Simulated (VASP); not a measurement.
# InAs (F-43m) in VASP: notebook

InAs is run at these levels: PBE; tasks: single point.

Everything below comes from runs of VASP 6.6.1. Logs are shortened: lines on timing, memory, paths and dates and some standing lists are left out, and cuts for length are marked.

## 1. The cell of the first run

Symmetry: F-43m, No. 216, cubic system. Conventional cell: a = 6.036 Å, b = 6.036 Å, c = 6.036 Å, α = 90.00°, β = 90.00°, γ = 90.00°. In (site symmetry -43m) has 4 As at 2.61 Å within 3.4 Å. As (site symmetry -43m) has 4 In at 2.61 Å within 3.4 Å.

## 2. Single point, PBE

Contents of INCAR:

```
  PREC = Accurate
  ENCUT = 500
  EDIFF = 1E-6
  ISMEAR = 0
  SIGMA = 0.05
  LREAL = F
  LASPH = T
  NELM = 120
  ALGO = Normal
  ISIF = 2
  LWAVE = F
  LCHARG = F
  GGA = PE
  NBANDS = 16
  GGA_COMPAT = F
```

Contents of KPOINTS:

```
regular mesh
0
Gamma
  14 14 14
```

Contents of POSCAR:

```
InAs
1.0
    0.0000000000      3.0180000000      3.0180000000
    3.0180000000      0.0000000000      3.0180000000
    3.0180000000      3.0180000000      0.0000000000
In As
1 1
Direct
    0.0000000000      0.0000000000      0.0000000000
    0.2500000000      0.2500000000      0.2500000000
```

Potentials or basis: VASP PAW PBE potentials, release 64 (In_d, As).

On the command line:

```console
$ cat potpaw_PBE.64/In_d/POTCAR potpaw_PBE.64/As/POTCAR > POTCAR
$ mpirun -np 1 vasp_std > vasp.out
```

OUTCAR:

```text
PREC = Accurate
   ENCUT = 500
   EDIFF = 1E-6
   ISMEAR = 0
   LREAL = F
   LASPH = T
   NELM = 120
   ISIF = 2
   GGA = PE

 ion  position               nearest neighbor table
   1  0.000  0.000  0.000-   2 2.61   2 2.61   2 2.61   2 2.61
   2  0.250  0.250  0.250-   1 2.61   1 2.61   1 2.61   1 2.61

  LATTYP: Found a face centered cubic cell.
 ALAT       =     6.0360000000

  Lattice vectors:

 A1 = (   0.0000000000,   3.0180000000,   3.0180000000)
 A2 = (   3.0180000000,   0.0000000000,   3.0180000000)
 A3 = (   3.0180000000,   3.0180000000,   0.0000000000)

Analysis of symmetry for initial positions (statically):
=====================================================================
 Subroutine PRICEL returns:
 Original cell was already a primitive cell.

 Routine SETGRP: Setting up the symmetry group for a
 face centered cubic supercell.

 Subroutine GETGRP returns: Found 24 space group operations
 (whereof 24 operations were pure point group operations)
 out of a pool of 48 trial point group operations.

The static configuration has the point symmetry T_d .

Analysis of symmetry for dynamics (positions and initial velocities):
=====================================================================
 Subroutine PRICEL returns:
 Original cell was already a primitive cell.

 Routine SETGRP: Setting up the symmetry group for a
 face centered cubic supercell.

 Subroutine GETGRP returns: Found 24 space group operations
 (whereof 24 operations were pure point group operations)
 out of a pool of 48 trial point group operations.

The dynamic configuration has the point symmetry T_d .

 Subroutine INISYM returns: Found 24 space group operations
 (whereof 24 operations are pure point group operations),
 and found     1 'primitive' translations

----------------------------------------------------------------------------------------

                                     Primitive cell

  volume of cell :      54.9778

  direct lattice vectors                    reciprocal lattice vectors
     0.000000000  3.018000000  3.018000000    -0.165672631  0.165672631  0.165672631
     3.018000000  0.000000000  3.018000000     0.165672631 -0.165672631  0.165672631
     3.018000000  3.018000000  0.000000000     0.165672631  0.165672631 -0.165672631

  length of vectors
     4.268096531  4.268096531  4.268096531     0.286953414  0.286953414  0.286953414

  position of ions in fractional coordinates (direct lattice)
     0.000000000  0.000000000  0.000000000
     0.250000000  0.250000000  0.250000000

  ion indices of the primitive-cell ions
   primitive index   ion index
                 1           1
                 2           2

----------------------------------------------------------------------------------------

 KPOINTS: regular mesh

Automatic generation of k-mesh.
 Grid dimensions read from file:
 generate k-points for:   14   14   14

 Generating k-lattice:

  Cartesian coordinates                     Fractional coordinates (reciprocal lattice)
    -0.011833759  0.011833759  0.011833759     0.071428571  0.000000000  0.000000000
     0.011833759 -0.011833759  0.011833759     0.000000000  0.071428571  0.000000000
     0.011833759  0.011833759 -0.011833759     0.000000000  0.000000000  0.071428571

  Length of vectors
     0.020496672  0.020496672  0.020496672

  Shift w.r.t. Gamma in fractional coordinates (k-lattice)
     0.000000000  0.000000000  0.000000000

 Subroutine IBZKPT returns following result:
 ===========================================

 Found    104 irreducible k-points:

 Following reciprocal coordinates:
            Coordinates               Weight
  0.000000  0.000000  0.000000      1.000000
  0.071429  0.000000  0.000000      8.000000
  0.142857  0.000000  0.000000      8.000000
  0.214286  0.000000  0.000000      8.000000
  0.285714  0.000000  0.000000      8.000000
  0.357143  0.000000  0.000000      8.000000
[... 16 lines left out ...]
  0.214286  0.142857  0.000000     24.000000
  0.285714  0.142857  0.000000     24.000000
 [... further k-points ...]
   k-points           NKPTS =    104   k-points in BZ     NKDIM =    104   number of bands    NBANDS=     16
   number of dos      NEDOS =    301   number of ions     NIONS =      2
   total plane-waves  NPLWV =  32768
   dimension x,y,z NGX =    32 NGY =   32 NGZ =   32
   dimension x,y,z NGXF=    64 NGYF=   64 NGZF=   64
   ions per type =               1   1
   NGX,Y,Z   is equivalent  to a cutoff of  12.46, 12.46, 12.46 a.u.
   NGXF,Y,Z  is equivalent  to a cutoff of  24.93, 24.93, 24.93 a.u.
 SYSTEM =  unknown system
   PREC   = accura    normal or accurate (medium, high low for compatibility)
   ISTART =      0    job   : 0-new  1-cont  2-samecut
   ICHARG =      2    charge: 1-file 2-atom 10-const
   ISPIN  =      1    spin polarized calculation?
   LNONCOLLINEAR =      F non collinear calculations
   LSORBIT =      F    spin-orbit coupling
   LASPH  =      T    aspherical Exc in radial PAW
   ENCUT  =  500.0 eV  36.75 Ry    6.06 a.u.   7.78  7.78  7.78*2*pi/ulx,y,z
   NELM   =    120;   NELMIN=  2; NELMDL= -5     # of ELM steps
   EDIFF  = 0.1E-05   stopping-criterion for ELM
   LREAL  =      F    real-space projection
   EDIFFG = 0.1E-04   stopping-criterion for IOM
   NSW    =      0    number of steps for IOM
   IBRION =     -1    ionic relax: 0-MD 1-quasi-New 2-CG
   NFREE  =      0    steps in history (QN), initial steepest desc. (CG)
   ISIF   =      2    stress and relaxation
   ISYM   =      2    0-nonsym 1-usesym 2-fastsym
   POTIM  = 0.5000    time-step for ionic-motion
   TEBEG  =    0.0;   TEEND  =   0.0 temperature during run
   PSTRESS=    0.0 pullay stress
   NELECT =      18.0000    total number of electrons
   NUPDOWN=      -1.0000    fix difference up-down
   EMIN   =  10.00;   EMAX   =-10.00  energy-range for DOS
   EFERMI =   0.00;   METHOD = LEGACY
   ISMEAR =     0;   SIGMA  =   0.05  broadening in eV -4-tet -1-fermi 0-gaus
   EFERMI_NEDOS =   21; number of points for ismear=-14 and -15
   IALGO  =     38    algorithm
   IMIX   =      4    mixing-type and parameters
     AMIX     =   0.40;   BMIX     =  1.00
     AMIX_MAG =   1.60;   BMIX_MAG =  1.00
  volume/ion in A,a.u.               =      27.49       185.50
  Fermi-wavevector in a.u.,A,eV,Ry     =   1.128331  2.132236 17.321990  1.273130
  Thomas-Fermi vector in A             =   2.265020
   LORBIT       =      0    0 simple, 1 ext, 2 COOP (PROOUT), +10 PAW based schemes
   GGA     = PE    functional components
   LHFCALC =     F    Hartree Fock is set to
   AEXX    =    0.0000 exact exchange contribution
   IVDW    =     0    specifies the selected vdW correction
   LEPSILON=     F    determine dielectric tensor
   LRPA    =     F    only Hartree local field effects (RPA)
 non-spin polarized calculation
 Gauss-broadening in eV      SIGMA  =   0.05
  energy-cutoff  :      500.00
  volume of cell :       54.98
 maximum number of plane-waves:      1416
   NGX = 15   NGY = 15   NGZ = 15

 number of electron      17.9999991 magnetization

 Free energy of the ion-electron system (eV)
  ---------------------------------------------------
  ext. energy  EPLUGINS =         0.00000000
  ---------------------------------------------------
  free energy    TOTEN  =        -7.66533807 eV

  energy without entropy =       -7.66530125  energy(sigma->0) =       -7.66531966

 E-fermi :   4.5821     XC(G=0):  -9.1177

 val. band max:        4.5621580547   @ k =   0.0000   0.0000   0.0000
 cond. band min:       5.2943373395   @ k =   0.0714   0.0000   0.0000
 fundamental gap:      0.7321792848
 Fermi energy:         4.5821335212

 k-point     1 :       0.0000    0.0000    0.0000
  band No.  band energies     occupation
      1      -9.8399      2.00000
      2      -9.8399      2.00000
      3      -9.8399      2.00000
      4      -9.7117      2.00000
      5      -9.7117      2.00000
      6      -7.3346      2.00000
[... 8 lines left out ...]
     15      14.2582      0.00000
     16      14.2582      0.00000

 k-point     2 :       0.0714    0.0000    0.0000
  band No.  band energies     occupation
      1      -9.8470      2.00000
      2      -9.8378      2.00000
      3      -9.8378      2.00000
      4      -9.7118      2.00000
      5      -9.7118      2.00000
      6      -7.2806      2.00000
[... 8 lines left out ...]
     15      13.7750      0.00000
     16      13.7750      0.00000

 k-point     3 :       0.1429    0.0000    0.0000
  band No.  band energies     occupation
      1      -9.8662      2.00000
      2      -9.8323      2.00000
      3      -9.8323      2.00000
      4      -9.7118      2.00000
      5      -9.7118      2.00000
      6      -7.1229      2.00000
[... 8 lines left out ...]
     15      13.2734      0.00000
     16      13.2734      0.00000

 k-point     4 :       0.2143    0.0000    0.0000
  band No.  band energies     occupation
      1      -9.8926      2.00000
      2      -9.8248      2.00000
      3      -9.8248      2.00000
      4      -9.7112      2.00000
      5      -9.7112      2.00000
      6      -6.8751      2.00000
[... 8 lines left out ...]
     15      13.0802      0.00000
     16      13.0820      0.00000

 k-point     5 :       0.2857    0.0000    0.0000
  band No.  band energies     occupation
      1      -9.9204      2.00000
      2      -9.8175      2.00000
      3      -9.8175      2.00000
      4      -9.7095      2.00000
      5      -9.7095      2.00000
      6      -6.5626      2.00000
[... 8 lines left out ...]
     15      13.2912      0.00000
     16      13.2913      0.00000

 k-point     6 :       0.3571    0.0000    0.0000
  band No.  band energies     occupation
      1      -9.9444      2.00000
      2      -9.8120      2.00000
      3      -9.8120      2.00000
      4      -9.7069      2.00000
      5      -9.7069      2.00000
      6      -6.2307      2.00000
[... 8 lines left out ...]
     15      13.8879      0.00000
     16      13.8879      0.00000

 k-point     7 :       0.4286    0.0000    0.0000
  band No.  band energies     occupation
      1      -9.9603      2.00000
      2      -9.8087      2.00000
      3      -9.8087      2.00000
      4      -9.7044      2.00000
      5      -9.7044      2.00000
      6      -5.9576      2.00000
[... 8 lines left out ...]
     15      14.7292      0.00000
     16      14.7292      0.00000

 k-point     8 :       0.5000    0.0000    0.0000
  band No.  band energies     occupation
      1      -9.9659      2.00000
      2      -9.8077      2.00000
      3      -9.8077      2.00000
      4      -9.7034      2.00000
      5      -9.7034      2.00000
      6      -5.8476      2.00000
[... 8 lines left out ...]
     15      15.3360      0.00000
     16      15.3360      0.00000

 k-point     9 :       0.0714    0.0714    0.0000
  band No.  band energies     occupation
      1      -9.8515      2.00000
      2      -9.8359      2.00000
      3      -9.8359      2.00000
      4      -9.7132      2.00000
      5      -9.7106      2.00000
      6      -7.2627      2.00000
[... 8 lines left out ...]
     15      13.1902      0.00000
     16      14.3130      0.00000
[... 172 lines left out ...]
 k-point    19 :      -0.2143    0.0714    0.0000
  band No.  band energies     occupation
      1      -9.9068      2.00000
      2      -9.8222      2.00000
      3      -9.8181      2.00000
      4      -9.7139      2.00000
      5      -9.7082      2.00000
      6      -6.7340      2.00000
[... 8 lines left out ...]
     15      13.0918      0.00000
     16      13.9051      0.00000

 k-point    20 :      -0.1429    0.0714    0.0000
  band No.  band energies     occupation
      1      -9.8806      2.00000
      2      -9.8298      2.00000
      3      -9.8254      2.00000
      4      -9.7141      2.00000
      5      -9.7096      2.00000
      6      -7.0043      2.00000
[... 8 lines left out ...]
     15      13.1547      0.00000
     16      13.6740      0.00000

 k-point    21 :      -0.0714    0.0714    0.0000
  band No.  band energies     occupation
      1      -9.8589      2.00000
      2      -9.8356      2.00000
      3      -9.8326      2.00000
      4      -9.7131      2.00000
      5      -9.7107      2.00000
      6      -7.1921      2.00000
[... 8 lines left out ...]
     15      13.1285      0.00000
     16      13.5786      0.00000

 k-point    22 :       0.1429    0.1429    0.0000
  band No.  band energies     occupation
      1      -9.8822      2.00000
      2      -9.8248      2.00000
      3      -9.8248      2.00000
      4      -9.7178      2.00000
      5      -9.7073      2.00000
      6      -7.0532      2.00000
[... 8 lines left out ...]
     15      13.6143      0.00000
     16      14.4761      0.00000

 k-point    23 :       0.2143    0.1429    0.0000
  band No.  band energies     occupation
      1      -9.9029      2.00000
      2      -9.8179      2.00000
      3      -9.8169      2.00000
      4      -9.7205      2.00000
      5      -9.7053      2.00000
      6      -6.8703      2.00000
[... 8 lines left out ...]
     15      14.2553      0.00000
     16      14.3514      0.00000

 k-point    24 :       0.2857    0.1429    0.0000
  band No.  band energies     occupation
      1      -9.9256      2.00000
      2      -9.8120      2.00000
      3      -9.8088      2.00000
      4      -9.7216      2.00000
      5      -9.7033      2.00000
      6      -6.6072      2.00000
[... 8 lines left out ...]
     15      14.3442      0.00000
     16      14.3872      0.00000

 [... further k-points ...]
[... 5 lines left out ...]
  --------------------------------------------------------------------------------------
  -------------------------------------------------------------------------------------
  Total        1.4884682      1.4884682      1.4884682     -0.0000000     -0.0000000      0.0000000
  in kB       43.3772923     43.3772923     43.3772923     -0.0000000     -0.0000000      0.0000000
  external PRESSURE =      43.3772923 kB  Pullay stress =       0.0000000 kB

 VOLUME and BASIS-vectors are now :
 -----------------------------------------------------------------------------
  energy-cutoff  :      500.00
  volume of cell :       54.98
      direct lattice vectors                 reciprocal lattice vectors
     0.000000000  3.018000000  3.018000000    -0.165672631  0.165672631  0.165672631
     3.018000000  0.000000000  3.018000000     0.165672631 -0.165672631  0.165672631
     3.018000000  3.018000000  0.000000000     0.165672631  0.165672631 -0.165672631

 POSITION                                       TOTAL-FORCE (eV/Angst)
 -----------------------------------------------------------------------------------
      0.00000      0.00000      0.00000         0.000000      0.000000      0.000000
      1.50900      1.50900      1.50900        -0.000000     -0.000000     -0.000000
 -----------------------------------------------------------------------------------
    total drift:                               -0.000000     -0.000000     -0.000000

  FREE ENERGIE OF THE ION-ELECTRON SYSTEM (eV)
  ---------------------------------------------------
  free  energy   TOTEN  =        -7.6653380684 eV

  energy  without entropy=       -7.6653012510  energy(sigma->0) =       -7.66531966
```

Run time: 1.9 min. Hardware: 1 thread of Intel Xeon 8481C, shared host; peak memory 0.24 GiB.

What came out:

| Quantity | Value |
| --- | --- |
| Free energy | -7.6653 eV |
| Pressure | 4.3 GPa |
| Band gap on the k mesh | zero (filled and empty bands touch) |

Levels at points of the mesh, in eV from the Fermi level:
```csv
k point,band 6,band 7,band 8,band 9,band 10,band 11,band 12,band 13
"(0.00, 0.00, 0.00)",-11.92,-0.19,-0.02,-0.02,-0.02,3.89,3.89,3.89
"(0.50, 0.00, 0.00)",-10.43,-5.81,-1.02,-1.02,0.95,4.66,4.66,6.84
"(0.50, 0.50, 0.00)",-9.88,-5.88,-2.36,-2.36,1.52,2.04,9.20,9.29
```

Caveat: the cell stands under pressure; semilocal functionals underestimate gaps, and a narrow one can read as zero; spin-orbit coupling is left out, which moves the levels of the heavy elements.

## 3. Single point, PBE

Contents of INCAR:

```
  ALGO = Normal
  EDIFF = 1E-6
  ENCUT = 500
  GGA = PE
  GGA_COMPAT = False
  ISIF = 2
  ISMEAR = -1
  LASPH = True
  LCHARG = False
  LREAL = False
  LWAVE = False
  NBANDS = 86
  NELM = 120
  PREC = Accurate
  SIGMA = 0.05
```

Contents of KPOINTS:

```
k-points
0
Gamma
  4 4 4
```

Contents of POSCAR:

```
InAs
1.0
    0.0000000000      6.0360000000      6.0360000000
    6.0360000000      0.0000000000      6.0360000000
    6.0360000000      6.0360000000      0.0000000000
In As
8 8
Direct
    0.0000000000      0.0000000000      0.0000000000
    0.0000000000      0.0000000000      0.5000000000
    0.0000000000      0.5000000000      0.0000000000
    0.0000000000      0.5000000000      0.5000000000
    0.5000000000      0.0000000000      0.0000000000
    0.5000000000      0.0000000000      0.5000000000
    0.5000000000      0.5000000000      0.0000000000
    0.5000000000      0.5000000000      0.5000000000
    0.1250000000      0.1250000000      0.1250000000
    0.1250000000      0.1250000000      0.6250000000
    0.1250000000      0.6250000000      0.1250000000
    0.1250000000      0.6250000000      0.6250000000
    0.6250000000      0.1250000000      0.1250000000
    0.6250000000      0.1250000000      0.6250000000
    0.6250000000      0.6250000000      0.1250000000
    0.6250000000      0.6250000000      0.6250000000
```

Potentials or basis: VASP PAW PBE potentials, release 64 (In_d, As).

On the command line:

```console
$ cat potpaw_PBE.64/In_d/POTCAR potpaw_PBE.64/As/POTCAR > POTCAR
$ mpirun -np 1 vasp_std > vasp.out
```

It took 9.6 min on 1 thread of Intel Xeon 8481C, shared host; peak memory 0.69 GiB.

Results (log left out):

| Quantity | Value |
| --- | --- |
| Free energy | -61.2940 eV |
| Pressure | 4.4 GPa |
| Band gap on the k mesh | zero (filled and empty bands touch) |

Levels at points of the mesh, in eV from the Fermi level:
| k point | band 69 | band 70 | band 71 | band 72 | band 73 | band 74 | band 75 | band 76 |
| --- | --- | --- | --- | --- | --- | --- | --- | --- |
| (0.00, 0.00, 0.00) | -1.04 | -0.22 | -0.05 | -0.05 | -0.05 | 0.92 | 0.92 | 0.92 |
| (0.50, 0.00, 0.00) | -0.62 | -0.62 | -0.62 | -0.62 | 1.21 | 1.21 | 2.23 | 2.23 |
| (0.50, 0.50, 0.00) | -1.10 | -1.10 | -1.10 | -1.10 | 2.22 | 2.22 | 2.56 | 2.56 |

Caveat: the cell stands under pressure; semilocal functionals underestimate gaps, and a narrow one can read as zero; spin-orbit coupling is left out, which moves the levels of the heavy elements.

The gap in the log of VASP goes by the Fermi energy; the results here count the filled bands.